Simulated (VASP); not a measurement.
A run of VASP 6.6.1 is set up as follows.

File INCAR:

```
SYSTEM = HfTe2
PREC = Accurate ; ENCUT = 400
EDIFF = 1E-6 ; ISMEAR = 0
SIGMA = 0.05 ; LREAL = .False.
LASPH = .True. ; NELM = 120
ALGO = Normal ; ISIF = 2
LWAVE = .False. ; LCHARG = .False.
LDIPOL = .True. ; IDIPOL = 3
DIPOL = 0.5 0.5 0.500 ; GGA = PE
IVDW = 12 ; NBANDS = 18
GGA_COMPAT = .False. ; NELMDL = -8
```

KPOINTS

```
Automatic mesh
0
Gamma
  12 12 1
  0 0 0
```

The input POSCAR:

```
HfTe2
1.0
    3.9924001500      0.0000000000      0.0000000000
   -1.9962000800      3.4575199500      0.0000000000
    0.0000000000      0.0000000000     23.4782157630
Te Hf
2 1
Direct
    0.6666666700      0.3333333400      0.4259267442
    0.3333333300      0.6666666600      0.5740732558
    0.0000000000      0.0000000000      0.5000000000
```

Potentials or basis: VASP PAW PBE potentials, release 64 (Te, Hf_pv).

The run is started by

```sh
$ cat potpaw_PBE.64/Te/POTCAR potpaw_PBE.64/Hf_pv/POTCAR > POTCAR
$ mpirun -np 1 vasp_std > vasp.out
```

(1) Estimate the band gap on the k mesh.

(2) What does it give for the dispersion energy per atom?

Answers

(1) zero (bands 11 and 12 overlap by 0.23 eV).

(2) -0.294 eV.

Caveat: spin-orbit coupling is left out, which moves the levels of the heavy elements.

Time and hardware: the PBE+D3(BJ) single point behind this (3 atoms in its input) needed 2.3 min (wall time) on one MPI rank of Intel Xeon (Emerald Rapids). The host was shared with other jobs.
